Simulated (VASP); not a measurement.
# Si2W (AlB2 type) (P6/mmm) in VASP: notebook

The runs below take Si2W (AlB2 type) through single point, with PBE.

All numbers are computed with VASP 6.6.1; they aren't measurements. Logs are shortened: lines on timing, memory, paths and dates and some standing lists are left out, and cuts for length are marked.

## (1) The cell of the first run

It takes space group P6/mmm (No. 191, hexagonal). The conventional cell has a = 4.345 Å, b = 4.345 Å, c = 2.597 Å, α = 90.00°, β = 90.00°, γ = 120.00°. Within 3.4 Å of W (site symmetry 6/mmm) lie 2 W at 2.60 Å and 12 Si at 2.82 Å. Within 3.3 Å of Si (site symmetry -6m2) lie 5 Si at 2.51 to 2.60 Å and 6 W at 2.82 Å.

## (2) Single point, PBE (14.15 Å³/atom)

INCAR

```
SYSTEM = Si2W
ALGO     = Normal         ! electronic algorithm
EDIFF    = 1E-6           ! SCF threshold, eV
ENCUT    = 500            ! plane-wave cutoff, eV
GGA      = PE             ! functional
GGA_COMPAT= .False.      
ISIF     = 2              ! what is computed and relaxed
ISMEAR   = -1             ! smearing method
LASPH    = .True.         ! aspherical terms in the spheres
LCHARG   = .False.        ! write CHGCAR
LREAL    = .False.        ! projectors in reciprocal space
LWAVE    = .False.        ! write WAVECAR
NBANDS   = 18             ! bands
NELM     = 120            ! most SCF steps
PREC     = Accurate       ! precision mode
SIGMA    = 0.1            ! smearing width, eV
```

KPOINTS

```
k-points
0
Gamma
  10 10 8
  0 0 0
```

POSCAR

```
Si2W
1.0
    4.3451759276      0.0000000000      0.0000000000
   -2.1725879638      3.7630327372      0.0000000000
    0.0000000000      0.0000000000      2.5967816072
W Si
1 2
Direct
    0.0000000000      0.0000000000      0.0000000000
    0.3333333333      0.6666666667      0.5000000000
    0.6666666667      0.3333333333      0.5000000000
```

Potentials or basis: VASP PAW PBE potentials, release 64 (W_sv, Si).

Run with:

```sh
> cat potpaw_PBE.64/W_sv/POTCAR potpaw_PBE.64/Si/POTCAR > POTCAR
> mpirun -np 1 vasp_std > vasp.out
```

OUTCAR:

```text
SYSTEM = Si2W
   EDIFF = 1E-6
   ENCUT = 500
   GGA = PE
   ISIF = 2
   ISMEAR = -1
   LASPH = .True.
   LREAL = .False.
   NELM = 120
   PREC = Accurate

 ion  position               nearest neighbor table
   1  0.000  0.000  0.000-   2 2.82   3 2.82   2 2.82   3 2.82   2 2.82   2 2.82   3 2.82   3 2.82
                             3 2.82   3 2.82   2 2.82   2 2.82
   2  0.333  0.667  0.500-   3 2.51   3 2.51   3 2.51   1 2.82   1 2.82   1 2.82   1 2.82   1 2.82
                             1 2.82
   3  0.667  0.333  0.500-   2 2.51   2 2.51   2 2.51   1 2.82   1 2.82   1 2.82   1 2.82   1 2.82
                             1 2.82

  LATTYP: Found a hexagonal cell.
 ALAT       =     4.3451759276
 C/A-ratio  =     0.5976240434

  Lattice vectors:

 A1 = (   4.3451759276,   0.0000000000,   0.0000000000)
 A2 = (  -2.1725879638,   3.7630327372,   0.0000000000)
 A3 = (   0.0000000000,   0.0000000000,   2.5967816072)

Analysis of symmetry for initial positions (statically):
=====================================================================
 Subroutine PRICEL returns:
 Original cell was already a primitive cell.

 Routine SETGRP: Setting up the symmetry group for a
 hexagonal supercell.

 Subroutine GETGRP returns: Found 24 space group operations
 (whereof 24 operations were pure point group operations)
 out of a pool of 24 trial point group operations.

The static configuration has the point symmetry D_6h.

Analysis of symmetry for dynamics (positions and initial velocities):
=====================================================================
 Subroutine PRICEL returns:
 Original cell was already a primitive cell.

 Routine SETGRP: Setting up the symmetry group for a
 hexagonal supercell.

 Subroutine GETGRP returns: Found 24 space group operations
 (whereof 24 operations were pure point group operations)
 out of a pool of 24 trial point group operations.

The dynamic configuration has the point symmetry D_6h.

 Subroutine INISYM returns: Found 24 space group operations
 (whereof 24 operations are pure point group operations),
 and found     1 'primitive' translations

----------------------------------------------------------------------------------------

                                     Primitive cell
[... 82 lines left out ...]
   NGXF,Y,Z  is equivalent  to a cutoff of  24.49, 24.49, 25.61 a.u.
 SYSTEM =  Si2W
   PREC   = accura    normal or accurate (medium, high low for compatibility)
   ISTART =      0    job   : 0-new  1-cont  2-samecut
   ICHARG =      2    charge: 1-file 2-atom 10-const
   ISPIN  =      1    spin polarized calculation?
   LNONCOLLINEAR =      F non collinear calculations
   LSORBIT =      F    spin-orbit coupling
   LASPH  =      T    aspherical Exc in radial PAW
   ENCUT  =  500.0 eV  36.75 Ry    6.06 a.u.   7.92  7.92  4.73*2*pi/ulx,y,z
   NELM   =    120;   NELMIN=  2; NELMDL= -5     # of ELM steps
   EDIFF  = 0.1E-05   stopping-criterion for ELM
   LREAL  =      F    real-space projection
[... 7 lines left out ...]
   TEBEG  =    0.0;   TEEND  =   0.0 temperature during run
   PSTRESS=    0.0 pullay stress
   NELECT =      22.0000    total number of electrons
   NUPDOWN=      -1.0000    fix difference up-down
   EMIN   =  10.00;   EMAX   =-10.00  energy-range for DOS
   EFERMI =   0.00;   METHOD = LEGACY
   ISMEAR =    -1;   SIGMA  =   0.10  broadening in eV -4-tet -1-fermi 0-gaus
   EFERMI_NEDOS =   21; number of points for ismear=-14 and -15
   IALGO  =     38    algorithm
   IMIX   =      4    mixing-type and parameters
     AMIX     =   0.40;   BMIX     =  1.00
     AMIX_MAG =   1.60;   BMIX_MAG =  1.00
  volume/ion in A,a.u.               =      14.15        95.51
  Fermi-wavevector in a.u.,A,eV,Ry     =   1.314888  2.484778 23.523531  1.728931
  Thomas-Fermi vector in A             =   2.445109
   LORBIT       =      0    0 simple, 1 ext, 2 COOP (PROOUT), +10 PAW based schemes
   GGA     = PE    functional components
   LHFCALC =     F    Hartree Fock is set to
   AEXX    =    0.0000 exact exchange contribution
   IVDW    =     0    specifies the selected vdW correction
   LEPSILON=     F    determine dielectric tensor
   LRPA    =     F    only Hartree local field effects (RPA)
 non-spin polarized calculation
  energy-cutoff  :      500.00
  volume of cell :       42.46
 maximum number of plane-waves:      1095
 NGX is ok and might be reduce to    32

 number of electron      22.0000004 magnetization

 Free energy of the ion-electron system (eV)
  ---------------------------------------------------
  ext. energy  EPLUGINS =         0.00000000
  ---------------------------------------------------
  free energy    TOTEN  =       -22.76196128 eV

  energy without entropy =      -22.70615523  energy(sigma->0) =      -22.73405825

 E-fermi :  11.6717     XC(G=0): -12.3057

 val. band max:       11.6707045062   @ k =   0.4000   0.0000   0.1250
 cond. band min:      11.6809667046   @ k =   0.4000   0.1000   0.1250
 fundamental gap:      0.0102621984
 Fermi energy:        11.6717490380

 k-point     1 :       0.0000    0.0000    0.0000
  band No.  band energies     occupation
      1     -62.8398      2.00000
      2     -27.0898      2.00000
      3     -27.0898      2.00000
      4     -26.4049      2.00000
      5      -2.4833      2.00000
      6       5.1438      2.00000
[... 481 lines left out ...]
      5      -0.0139      2.00000
      6       1.0747      2.00000
[... 10 lines left out ...]
     17      18.0102      0.00000
     18      19.8033      0.00000

 [... further k-points ...]

------------------------ aborting loop because EDIFF is reached ----------------------------------------

  FORCE on cell =-STRESS in cart. coord.  units (eV):
  Direction    XX          YY          ZZ          XY          YZ          ZX
  --------------------------------------------------------------------------------------
  -------------------------------------------------------------------------------------
  Total        0.0169682      0.0169682      0.0624078      0.0000000      0.0000000      0.0000000
  in kB        0.6402746      0.6402746      2.3548812      0.0000000      0.0000000      0.0000000
  external PRESSURE =       1.2118101 kB  Pullay stress =       0.0000000 kB

 VOLUME and BASIS-vectors are now :
 -----------------------------------------------------------------------------
  energy-cutoff  :      500.00
  volume of cell :       42.46
      direct lattice vectors                 reciprocal lattice vectors
     4.345175928  0.000000000  0.000000000     0.230140279  0.132871552  0.000000000
    -2.172587964  3.763032737  0.000000000     0.000000000  0.265743104  0.000000000
     0.000000000  0.000000000  2.596781607     0.000000000  0.000000000  0.385092068

 POSITION                                       TOTAL-FORCE (eV/Angst)
 -----------------------------------------------------------------------------------
      0.00000      0.00000      0.00000        -0.000000      0.000000      0.000000
     -0.00000      2.50869      1.29839        -0.000000     -0.000000      0.000000
      2.17259      1.25434      1.29839         0.000000      0.000000      0.000000
 -----------------------------------------------------------------------------------
    total drift:                                0.000000     -0.000000      0.000000

  FREE ENERGIE OF THE ION-ELECTRON SYSTEM (eV)
  ---------------------------------------------------
  free  energy   TOTEN  =       -22.7619612797 eV

  energy  without entropy=      -22.7061552269  energy(sigma->0) =      -22.73405825
```

stdout:

```text
POSCAR found type information on POSCAR W Si
 POSCAR found :  2 types and       3 ions
 scaLAPACK will be used
 LDA part: xc-table for (Slater+PW92), standard interpolation
 POSCAR, INCAR and KPOINTS ok, starting setup
 FFT: planning ... GRIDC
 FFT: planning ... GRID_SOFT
 FFT: planning ... GRID
 WAVECAR not read
 entering main loop
```

Run time: 32 s. Hardware: 1 thread of Intel Xeon 8481C, shared host; peak memory 0.19 GiB.

What came out:

```yaml
Free_energy: -22.7620 eV
Pressure: 0.1 GPa
Band_gap_on_the_k_mesh: zero (bands 11 and 12 overlap by 3.44 eV)
```

Levels at points of the mesh, in eV from the Fermi level:
```
           k point  band 9  band 10  band 11  band 12  band 13  band 14
(0.00, 0.00, 0.00)   -4.92    -1.47    -1.47     2.27     2.27     3.55
(0.50, 0.00, 0.00)   -3.21    -2.45     1.61     2.13     2.14     3.11
(0.00, 0.00, 0.50)   -2.04    -2.04    -1.68    -1.68    -1.18     0.79
(0.50, 0.00, 0.50)   -5.71    -0.83    -0.24     0.43     0.69     1.74
```

Caveat: spin-orbit coupling is left out, which moves the levels of the heavy elements.

## (3) Single point, PBE (11.32 Å³/atom)

This run uses another cell than the first one, of 11.32 Å³/atom.

INCAR

```
SYSTEM = Si2W
PREC = Accurate
ENCUT = 500
EDIFF = 1E-6
ISMEAR = -1
SIGMA = 0.1
LREAL = .False.
LASPH = .True.
NELM = 120
ALGO = Normal
ISIF = 2
LWAVE = .False.
LCHARG = .False.
GGA = PE
NBANDS = 18
GGA_COMPAT = .False.
```

KPOINTS

```
Automatic mesh
0
Gamma
  10 10 8
  0 0 0
```

POSCAR

```
Si2W
1.0
    3.9756512709      0.0000000000      0.0000000000
   -1.9878256354      3.4430149972      0.0000000000
    0.0000000000      0.0000000000      2.4815531290
W Si
1 2
Direct
    0.0000000000      0.0000000000      0.0000000000
    0.3333333333      0.6666666667      0.5000000000
    0.6666666667      0.3333333333      0.5000000000
```

Potentials or basis: VASP PAW PBE potentials, release 64 (W_sv, Si).

Run with:

```sh
> cat potpaw_PBE.64/W_sv/POTCAR potpaw_PBE.64/Si/POTCAR > POTCAR
> mpirun -np 1 vasp_std > vasp.out
```

OUTCAR:

```text
SYSTEM = Si2W
   PREC = Accurate
   ENCUT = 500
   EDIFF = 1E-6
   ISMEAR = -1
   LREAL = .False.
   LASPH = .True.
   NELM = 120
   ISIF = 2
   GGA = PE

 ion  position               nearest neighbor table
   1  0.000  0.000  0.000-   2 2.61   3 2.61   2 2.61   3 2.61   2 2.61   2 2.61   3 2.61   3 2.61
                             3 2.61   3 2.61   2 2.61   2 2.61
   2  0.333  0.667  0.500-   3 2.30   3 2.30   3 2.30   1 2.61   1 2.61   1 2.61   1 2.61   1 2.61
                             1 2.61
   3  0.667  0.333  0.500-   2 2.30   2 2.30   2 2.30   1 2.61   1 2.61   1 2.61   1 2.61   1 2.61
                             1 2.61

  LATTYP: Found a hexagonal cell.
[... 702 lines left out ...]
  --------------------------------------------------------------------------------------
  -------------------------------------------------------------------------------------
  Total       13.6940837     13.6940837     13.8448287      0.0000000      0.0000000     -0.0000000
  in kB      645.9111548    645.9111548    653.0213731      0.0000000      0.0000000     -0.0000000
  external PRESSURE =     648.2812275 kB  Pullay stress =       0.0000000 kB

 VOLUME and BASIS-vectors are now :
 -----------------------------------------------------------------------------
  energy-cutoff  :      500.00
  volume of cell :       33.97
      direct lattice vectors                 reciprocal lattice vectors
     3.975651271  0.000000000  0.000000000     0.251531116  0.145221557  0.000000000
    -1.987825635  3.443014997  0.000000000     0.000000000  0.290443115  0.000000000
     0.000000000  0.000000000  2.481553129     0.000000000  0.000000000  0.402973440

 POSITION                                       TOTAL-FORCE (eV/Angst)
 -----------------------------------------------------------------------------------
      0.00000      0.00000      0.00000         0.000000      0.000000      0.000000
     -0.00000      2.29534      1.24078        -0.000000      0.000000     -0.000000
      1.98783      1.14767      1.24078         0.000000     -0.000000      0.000000
 -----------------------------------------------------------------------------------
    total drift:                                0.000000     -0.000000      0.000000

  FREE ENERGIE OF THE ION-ELECTRON SYSTEM (eV)
  ---------------------------------------------------
  free  energy   TOTEN  =       -21.3673557708 eV

  energy  without entropy=      -21.3236167978  energy(sigma->0) =      -21.34548628
```

stdout:

```text
POSCAR found type information on POSCAR W Si
 POSCAR found :  2 types and       3 ions
 scaLAPACK will be used
 LDA part: xc-table for (Slater+PW92), standard interpolation
 POSCAR, INCAR and KPOINTS ok, starting setup
 FFT: planning ... GRIDC
 FFT: planning ... GRID_SOFT
 FFT: planning ... GRID
 WAVECAR not read
 entering main loop
```

Run time: 32 s. Hardware: 1 thread of Intel Xeon (Emerald Rapids), shared host; peak memory 0.17 GiB.

Results:

- Free energy: -21.3674 eV
- Pressure: 64.8 GPa
- Band gap on the k mesh: zero (bands 11 and 12 overlap by 3.91 eV)

Levels at points of the mesh, in eV from the Fermi level:
| k point | band 7 | band 8 | band 9 | band 10 | band 11 | band 12 | band 13 | band 14 | band 15 | band 16 |
| --- | --- | --- | --- | --- | --- | --- | --- | --- | --- | --- |
| (0.00, 0.00, 0.00) | -7.96 | -5.77 | -4.80 | -1.28 | -1.28 | 2.54 | 2.54 | 4.86 | 4.86 | 5.95 |
| (0.50, 0.00, 0.00) | -7.23 | -6.64 | -3.56 | -2.95 | 1.35 | 2.26 | 3.81 | 3.92 | 5.40 | 6.54 |
| (0.00, 0.00, 0.50) | -6.12 | -6.12 | -3.12 | -3.12 | -2.33 | -2.33 | -0.99 | 3.26 | 7.30 | 7.74 |
| (0.50, 0.00, 0.50) | -7.15 | -6.92 | -6.72 | -0.93 | -0.39 | 0.94 | 1.39 | 2.01 | 2.29 | 5.52 |

Caveat: the cell stands under pressure; spin-orbit coupling is left out, which moves the levels of the heavy elements.

The gap in the log of VASP goes by the Fermi energy; the results here count the filled bands.